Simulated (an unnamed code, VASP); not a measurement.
Given: the input of a run of VASP 6.6.1 on Sn.

Contents of INCAR:

```
SYSTEM = Sn
ALGO     = Normal         ! electronic algorithm
EDIFF    = 1E-6           ! SCF threshold, eV
ENCUT    = 500            ! plane-wave cutoff, eV
GGA      = PS             ! functional
GGA_COMPAT= .False.      
ISIF     = 2              ! what is computed and relaxed
ISMEAR   = -1             ! smearing method
LASPH    = .True.         ! aspherical terms in the spheres
LCHARG   = .True.         ! write CHGCAR
LELF     = .True.         ! ELF
LREAL    = .False.        ! projectors in reciprocal space
LVHAR    = .True.       
LWAVE    = .False.        ! write WAVECAR
NBANDS   = 13             ! bands
NELM     = 120            ! most SCF steps
PREC     = Accurate       ! precision mode
SIGMA    = 0.05           ! smearing width, eV
```

KPOINTS

```
k-points
0
Gamma
  10 10 10
  0 0 0
```

File POSCAR:

```
Sn
1.0
   -1.9897839237      1.9897839237      1.7271903892
    1.9897839237     -1.9897839237      1.7271903892
    1.9897839237      1.9897839237     -1.7271903892
Sn
1
Direct
    0.0000000000      0.0000000000      0.0000000000
```

Potentials or basis: VASP PAW PBE potentials, release 64 (Sn_d).

Launch:

```sh
$ cat potpaw_PBE.64/Sn_d/POTCAR > POTCAR
$ mpirun -np 1 vasp_std > vasp.out
```

Question: Set up the same calculation for the unnamed code. Potentials there: all-electron LAPW, scalar-relativistic.

Answer: As run (the cutoff follows the program's own potentials):

The input input.yaml:

```yaml
crystal:
  lattice:
    - [-1.9897839237, 1.9897839237, 1.7271903892]
    - [1.9897839237, -1.9897839237, 1.7271903892]
    - [1.9897839237, 1.9897839237, -1.7271903892]
  atoms:
    - { symbol: Sn, position: [0.0, 0.0, 0.0] }
kpoints:
  mp_grid: { grid: [10, 10, 10] }
scf:
  occupations: { method: fermi_dirac, width: 0.05 }
hamiltonian:
  xc: pbesol
  pseudopotentials: { kind: all_electron, lapw: { basis_error: 0.001 } }
output:
  forces: true
  stress: true
  eigenvalues: true
```

Potentials or basis: all-electron LAPW, scalar-relativistic.

Run with:

```sh
$ dft run input.yaml --threads 1 --pin off --max-ram 3072MiB --backend cpu --events-out ev --progress --plain --runs-dir out
```

Both were run:

|  | VASP | unnamed code | unnamed code less VASP |
| --- | --- | --- | --- |
| gap on the k mesh at the Fermi level (eV) | none | none | - |
| pressure (GPa) | -2.2 | -2.2 | +0.03 |
| traceless stress, the component that is largest in VASP (GPa) | -0.66 | -0.66 | +0.005 |

VASP's potentials were made for PBE, not for PBEsol. A gap of «none» marks a metal or a gap that the smearing closes. The unnamed code ran all-electron here, and VASP with PAW potentials.

Time and hardware:

|  | VASP | unnamed code |
| --- | --- | --- |
| wall time | not given | 6.2 s |
| run on | 1 core | 1 thread |
| processor | Intel Xeon 8259CL | Intel Xeon Platinum 8488C (Sapphire Rapids) |
| launch command | `mpirun -np 1 vasp_std > vasp.out` | `dft run input.yaml --threads 1 --pin off --max-ram 3072MiB --backend cpu --events-out ev --progress --plain --runs-dir out` |

Each time is that of a single run on a host shared with other jobs, which can slow it. A run may also have computed things that aren't shown. The unnamed code was a development build.
